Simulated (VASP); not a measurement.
Set up this calculation in VASP 6.6.1, as the native input.

```
Task                   : single point
Functional             : PBE
Dispersion             : D3(BJ)
Potentials or basis    : VASP PAW PBE potentials, release 64 (Li_sv, O, H)
Cutoff                 : 520 eV
k mesh                 : 3 × 3 × 1
Occupations            : gaussian, width 0.1 eV
Spin                   : no spin polarisation
Dipole correction      : yes
Further INCAR settings : LREAL = Auto; ALGO = Normal; EDIFF = 1e-06; NBANDS = 66
```

The structure of Li27H2O lies in POSCAR:

```
Li27H2O
1.0
    8.6387373980      0.0000000000      0.0000000000
   -2.8795791327      8.1446797267      0.0000000000
    0.0000000000      0.0000000000     23.2210330327
Li O H
27 1 2
Direct
    0.1666666667      0.1666666667      0.3445152499
    0.1666666667      0.5000000000      0.3445152499
    0.1666666667      0.8333333333      0.3445152499
    0.5000000000      0.1666666667      0.3445152499
    0.5000000000      0.5000000000      0.3445152499
    0.5000000000      0.8333333333      0.3445152499
    0.8333333333      0.1666666667      0.3445152499
    0.8333333333      0.5000000000      0.3445152499
    0.8333333333      0.8333333333      0.3445152499
    0.3306882460      0.3370972707      0.4427102090
    0.3344958707      0.6726807369      0.4439887872
    0.3253322704      0.0007568150      0.4438220326
    0.6689692430      0.3430753609      0.4410928822
    0.6634589453      0.6714073397      0.4443208107
    0.6591535869      0.0018739572      0.4461189024
   -0.0071685656      0.3305933430      0.4414076915
    0.0012694994      0.6716992312      0.4462746678
   -0.0034807342      0.0018048155      0.4442721258
    0.4920868756      0.5103502113      0.5430463985
    0.4905381183      0.8468524745      0.5510859959
    0.5073108424      0.1899002214      0.5366883189
    0.8259693385      0.5040111533      0.5445533954
    0.8293484694      0.8375260514      0.5433222351
    0.8325546869      0.1711162124      0.5445435684
    0.1518567402      0.4857228773      0.5375182966
    0.1684033389      0.8287910202      0.5513518159
    0.1669410506      0.1647982016      0.5427448653
    0.3309026406      0.8419641099      0.6150030642
    0.3066665339      0.7478236251      0.6414104528
    0.3594629708      0.9424696971      0.6384803463
```

The input as run:

INCAR

```
  ALGO = Normal
  DIPOL = 0.5 0.5 0.463
  EDIFF = 1E-6
  ENCUT = 520
  GGA = PE
  IDIPOL = 3
  ISIF = 2
  ISMEAR = 0
  IVDW = 12
  LASPH = True
  LCHARG = False
  LDIPOL = True
  LREAL = Auto
  LWAVE = False
  NBANDS = 66
  NELM = 80
  PREC = Accurate
  SIGMA = 0.1
```

KPOINTS

```
k-points
0
Gamma
  3 3 1
```

Potentials or basis: VASP PAW PBE potentials, release 64 (Li_sv, O, H).

The run is started by

```console
$ cat potpaw_PBE.64/Li_sv/POTCAR potpaw_PBE.64/O/POTCAR potpaw_PBE.64/H/POTCAR > POTCAR
$ mpirun -np 1 vasp_std > vasp.out
```

It gave:

The largest force is 0.112 eV/Å, the band gap on the k mesh is zero (an odd number of electrons rules out a gap without spin polarisation) and the dispersion energy per atom is -0.122 eV.

Run time: 36 min on 1 thread of AMD EPYC 7R13 Processor (Zen 3) (shared host), peak memory 1.4 GiB.
